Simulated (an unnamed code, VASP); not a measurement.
Lu: VASP beside the unnamed code

INCAR

```
PREC     = Accurate       # precision mode
ENCUT    = 520            # plane-wave cutoff, eV
EDIFF    = 1E-6           # SCF threshold, eV
ISMEAR   = -1             # smearing method
SIGMA    = 0.03           # smearing width, eV
LREAL    = F              # projectors in reciprocal space
LASPH    = T              # aspherical terms in the spheres
NELM     = 80             # most SCF steps
ALGO     = Normal         # electronic algorithm
ISIF     = 2              # what is computed and relaxed
LWAVE    = F              # write WAVECAR
LCHARG   = T              # write CHGCAR
GGA      = PS             # functional
LELF     = T              # ELF
LVHAR    = T            
NBANDS   = 32             # bands
```

KPOINTS

```
regular mesh
0
Gamma
  13 13 8
```

Contents of POSCAR:

```
Lu
1.0
    3.5098988894      0.0000000000      0.0000000000
   -1.7549494447      3.0396616030      0.0000000000
    0.0000000000      0.0000000000      5.6222660000
Lu
2
Direct
    0.3333333333      0.6666666667      0.2500000000
    0.6666666667      0.3333333333      0.7500000000
```

Input for the unnamed code:

```yaml
crystal:
  lattice:
    - [3.5098988894, 0.0, 0.0]
    - [-1.7549494447, 3.039661603, 0.0]
    - [0.0, 0.0, 5.622266]
  atoms:
    - { symbol: Lu, position: [0.3333333333, 0.6666666667, 0.25] }
    - { symbol: Lu, position: [0.6666666667, 0.3333333333, 0.75] }
kpoints:
  mp_grid: { grid: [13, 13, 8] }
  band_path:
    path:
      - [0.0, 0.0, 0.0]
      - [0.5, 0.0, 0.0]
      - [0.3333333333, 0.3333333333, 0.0]
      - [0.0, 0.0, 0.0]
      - [0.0, 0.0, 0.5]
      - [0.5, 0.0, 0.5]
      - [0.3333333333, 0.3333333333, 0.5]
      - [0.0, 0.0, 0.5]
      - [0.5, 0.0, 0.5]
    npoints: 5
scf:
  occupations: { method: fermi_dirac, width: 0.03 }
hamiltonian:
  xc: pbesol
  pseudopotentials: { kind: all_electron, lapw: { basis_error: 0.0005 } }
output:
  forces: true
  stress: true
  eigenvalues: true
```

Change from the starting cell: zz strain of +1 %.

Alike in both runs: task single point; functional PBEsol; k mesh 13 × 13 × 8; occupations fermi-dirac, width 0.03 eV; no spin polarisation.

|  | VASP | unnamed code |
| --- | --- | --- |
| version | VASP 6.6.1 | unnamed code |
| potentials or method | VASP PAW PBE potentials, release 64 (Lu), cutoff 520 eV | all-electron LAPW, scalar-relativistic |

```tsv
	VASP	unnamed code	unnamed code less VASP
pressure (GPa)	-3.4	-3.7	-0.29
traceless stress, the component that is largest in VASP (GPa)	-1.18	-1.18	-0.004
```

VASP's potentials were made for PBE, not for PBEsol. The unnamed code ran all-electron here, and VASP with PAW potentials.

Neither program's run includes spin-orbit coupling.

How long it took:

- unnamed code: 82 s of wall time on 1 thread of an Arm Neoverse N1, started by `dft run input.yaml --threads 1 --pin off --max-ram 3072MiB --backend cpu --events-out ev --progress --plain --runs-dir out`.

Each run was timed once on a shared host, so it is rough. A time includes anything else that the run computed. The unnamed code was a development build. These times show the scale of the cost.
